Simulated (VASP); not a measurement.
A run of VASP 6.6.1 is set up as follows.

Contents of INCAR:

```
  PREC = Accurate
  ENCUT = 420
  EDIFF = 1E-6
  ISMEAR = 0
  SIGMA = 0.04
  LREAL = F
  LASPH = T
  NELM = 120
  ALGO = Normal
  ISIF = 2
  LWAVE = F
  LCHARG = F
  LDIPOL = T
  IDIPOL = 3
  DIPOL = 0.5 0.5 0.646
  GGA = PE
  IVDW = 12
  NBANDS = 11
  GGA_COMPAT = F
  NELMDL = -8
```

Contents of KPOINTS:

```
regular mesh
0
Gamma
  12 12 1
```

The input POSCAR:

```
BP
1.0
    3.3117447997      0.0000000000      0.0000000000
   -1.6558723999      2.8680551274      0.0000000000
    0.0000000000      0.0000000000     21.3200000000
B P
1 1
Direct
    0.3333333333      0.6666666667      0.6464101128
    0.0000000000      0.0000000000      0.6454353987
```

Potentials or basis: VASP PAW PBE potentials, release 64 (B, P).

Launch:

```bash
$ cat potpaw_PBE.64/B/POTCAR potpaw_PBE.64/P/POTCAR > POTCAR
$ mpirun -np 1 vasp_std > vasp.out
```

(1) Predict the band gap on the k mesh.

(2) Predict the largest force.

(3) Predict the dispersion energy per atom.

Results:

(1) 0.99 eV.

(2) 0.062 eV/Å.

(3) -0.120 eV.

Time and hardware: the PBE+D3(BJ) single point behind this (2 atoms in its input) took 68 s of wall time on one MPI rank of AMD EPYC 7R43 (Zen 3). The host was shared with other jobs, which can slow a run.
